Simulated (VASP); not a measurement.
Crystal: PtSe2.

```
CELL_PARAMETERS angstrom
3.72866 0.00000 0.00000
-1.86433 3.22911 0.00000
0.00000 0.00000 5.27703
ATOMIC_POSITIONS crystal
Pt 0.00000 0.00000 0.00000
Se 0.33333 0.66667 0.24622
Se 0.66667 0.33333 0.75378
```

Base run:

| Quantity | Value |
| --- | --- |
| Program | VASP 6.6.1 |
| Functional | PBE |
| Potentials or basis | VASP PAW PBE potentials, release 64 (Pt, Se) |
| Cutoff | 520 eV |
| k mesh | 12 × 12 × 6 |
| Occupations | fermi-dirac, width 0.02 eV |
| Spin | no spin polarisation |

Its results: band gap on the k mesh zero (bands 11 and 12 overlap by 0.16 eV); pressure 3.8 GPa; largest force 0.173 eV/Å.

Problem. The run is repeated on the same cell with these changes: functional from PBE to r2SCAN. What comes out?

Solution. Band gap on the k mesh zero (bands 11 and 12 overlap by 0.05 eV); pressure 1.4 GPa; largest force 0.019 eV/Å.

Caveats: spin-orbit coupling is left out, which moves the levels of the heavy elements; the cell stands under pressure (at least some runs); the PAW data sets were made with another functional, which shifts forces and pressure a little (at least some runs).

Wall-clock times with 3 atoms in the input: PBE single point, 54 s; r2SCAN single point, 3.9 min. They ran on one MPI rank of AMD EPYC 9R45 (Zen 5). Launch command: `mpirun -np 1 vasp_std > vasp.out`. The times give a sense of scale, and aren't a controlled comparison. The hosts were shared with other jobs, which can slow a run.
